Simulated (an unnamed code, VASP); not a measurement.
# Two plane-wave programs on Co2Ru

The input INCAR:

```
SYSTEM = Co2Ru
PREC     = Accurate       ! precision mode
ENCUT    = 600            ! plane-wave cutoff, eV
EDIFF    = 1E-6           ! SCF threshold, eV
ISMEAR   = 0              ! smearing method
SIGMA    = 0.1            ! smearing width, eV
LREAL    = .False.        ! projectors in reciprocal space
LASPH    = .True.         ! aspherical terms in the spheres
NELM     = 150            ! most SCF steps
ALGO     = Normal         ! electronic algorithm
ISIF     = 3              ! what is computed and relaxed
LWAVE    = .False.        ! write WAVECAR
LCHARG   = .False.        ! write CHGCAR
ISPIN    = 2              ! spin polarisation
MAGMOM   = 1.82 1.82 1.82 1.82 0.39 0.39 ! initial moments
LORBIT   = 11             ! projections on sites
LMAXMIX  = 4              ! l up to which the mixer works
GGA      = PE             ! functional
IBRION   = 2              ! ionic algorithm
NSW      = 90             ! ionic steps
EDIFFG   = -0.04          ! ionic threshold
```

The input KPOINTS:

```
regular mesh
0
Gamma
  6 6 6
  0 0 0
```

Contents of POSCAR:

```
Co2Ru
1.0
    0.0000000000      3.2177536168      3.2177536168
    3.2177536168      0.0000000000      3.2177536168
    3.2177536168      3.2177536168      0.0000000000
Co Ru
4 2
Direct
    0.6250000000      0.6250000000      0.6250000000
    0.1250000000      0.6250000000      0.6250000000
    0.6250000000      0.6250000000      0.1250000000
    0.6250000000      0.1250000000      0.6250000000
    0.0000000000      0.0000000000      0.0000000000
    0.2500000000      0.2500000000      0.2500000000
```

Input for the unnamed code:

```yaml
crystal:
  lattice:
    - [0.0, 3.2177536168, 3.2177536168]
    - [3.2177536168, 0.0, 3.2177536168]
    - [3.2177536168, 3.2177536168, 0.0]
  atoms:
    - { symbol: Co, position: [0.625, 0.625, 0.625], spin: 1.82 }
    - { symbol: Co, position: [0.125, 0.625, 0.625], spin: 1.82 }
    - { symbol: Co, position: [0.625, 0.625, 0.125], spin: 1.82 }
    - { symbol: Co, position: [0.625, 0.125, 0.625], spin: 1.82 }
    - { symbol: Ru, position: [0.0, 0.0, 0.0], spin: 0.39 }
    - { symbol: Ru, position: [0.25, 0.25, 0.25], spin: 0.39 }
basis:
  ecutwfc: 420
kpoints:
  mp_grid: { grid: [6, 6, 6] }
hamiltonian:
  xc: pbe
scf:
  occupations: { method: gaussian, width: 0.1 }
  lower_state_search: "off"
output:
  forces: true
  stress: true
  eigenvalues: true
  populations: true
magnetization:
  spin_polarized: true
relax:
  adjacent_minimum: "off"
  f_tol: 0.04
  max_steps: 70
  cell: { stress_tol: 0.4 }
```

Alike in both runs: task relaxation of cell and atoms; functional PBE; k mesh 6 × 6 × 6; occupations gaussian, width 0.1 eV; collinear spin.

```csv
,VASP,unnamed code
version,VASP 6.6.1,unnamed code
potentials or method,"VASP PAW PBE potentials, release 64 (Co, Ru_pv)","scalar-relativistic, plane waves, PAW"
plane-wave cutoff (eV),600,420
valence electrons in the cell,64,100
```

```csv
,VASP,unnamed code,unnamed code less VASP
"gap on the k mesh at the Fermi level, each at its own relaxed structure (eV)",none,none,-
net moment per atom (μB),1.37,1.42,+0.046
size of the moment on the site where the two differ most (μB),1.75,1.82,+0.077
relaxed volume (Å³/atom),12.03,12.07,+0.043
relaxed length of the cell vector where the two differ most in proportion (Å),4.673,4.679,+0.0056
```

Site moments also hang on the region over which each program counts them. A gap of «none» marks a metal or a gap that the smearing closes. VASP's potentials hold 64 valence electrons a cell and the unnamed code's 100, so a difference there can come from the potentials and not from the codes.

Cost of the runs:

- unnamed code: 148 s of wall time on 1 thread of an Intel Xeon at 2.5 GHz (Skylake/Cascade Lake), started by `dft run input.yaml --threads 1 --pin off --max-ram 2560MiB --backend cpu --events-out ev --progress --plain --runs-dir out`.

Each time is that of a single run on a shared host, so it is rough. The unnamed code's time covers its whole relaxation, of 5 steps. The unnamed code was a development build. These times show the scale of the cost.
